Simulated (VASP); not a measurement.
Wanted: the native input for a VASP 6.6.1 run.

```
Task                   : single point
Functional             : PBE
Potentials or basis    : VASP PAW PBE potentials, release 64 (Mg, O, N)
Cutoff                 : 520 eV
k mesh                 : 9 × 9 × 1
Occupations            : gaussian, width 0.05 eV
Spin                   : collinear spin, ferromagnetic start
Starting moments       : [0.0, 0.0, 0.0, 0.0, 0.0, 0.0, 3.0] μB
Dipole correction      : yes
Further INCAR settings : ALGO = Normal; EDIFF = 1e-06; NBANDS = 28
```

The structure of Mg3NO3 lies in POSCAR:

```
Mg3NO3
1.0
    3.0085896333      0.0000000000      0.0000000000
    0.0000000000      3.0085896333      0.0000000000
    0.0000000000      0.0000000000     19.7799623295
Mg O N
3 3 1
Direct
    0.5000000000      0.5000000000      0.2022248543
    0.0000000000      0.0000000000      0.3100331114
    0.5000000000      0.5000000000      0.4161289115
    0.0000000000      0.0000000000      0.2022248543
    0.5000000000      0.5000000000      0.3095409233
    0.0000000000      0.0000000000      0.4186035439
    0.2500000000      0.3750000000      0.5387212365
```

The input as run:

INCAR

```
SYSTEM = Mg3NO3
ALGO = Normal
DIPOL = 0.5 0.5 0.342
EDIFF = 1E-6
ENCUT = 520
GGA = PE
IDIPOL = 3
ISIF = 2
ISMEAR = 0
ISPIN = 2
LASPH = .TRUE.
LCHARG = .FALSE.
LDIPOL = .TRUE.
LORBIT = 11
LREAL = .FALSE.
LWAVE = .FALSE.
MAGMOM = 0 0 0 0 0 0 3
NBANDS = 28
NELM = 150
PREC = Accurate
SIGMA = 0.05
```

KPOINTS

```
k-points
0
G
  9 9 1
  0 0 0
```

Potentials or basis: VASP PAW PBE potentials, release 64 (Mg, O, N).

Launch:

```console
$ cat potpaw_PBE.64/Mg/POTCAR potpaw_PBE.64/O/POTCAR potpaw_PBE.64/N/POTCAR > POTCAR
$ mpirun -np 1 vasp_std > vasp.out
```

It gave:

The largest force is 0.496 eV/Å and the band gap on the k mesh is 0.98 eV (least direct gap 1.11 eV). The net moment is 3.00 μB per cell, the site moments are Mg +0.00; O +0.00, +0.01, +0.12; N +1.89 μB and the valence electrons inside the program's atomic spheres are Mg 0.35, 0.39 (each value once); O 5.03, 5.08, 5.02; N 3.30.

Wall time 11 min on 1 thread of Intel Xeon 8481C (shared host), peak memory 0.53 GiB.
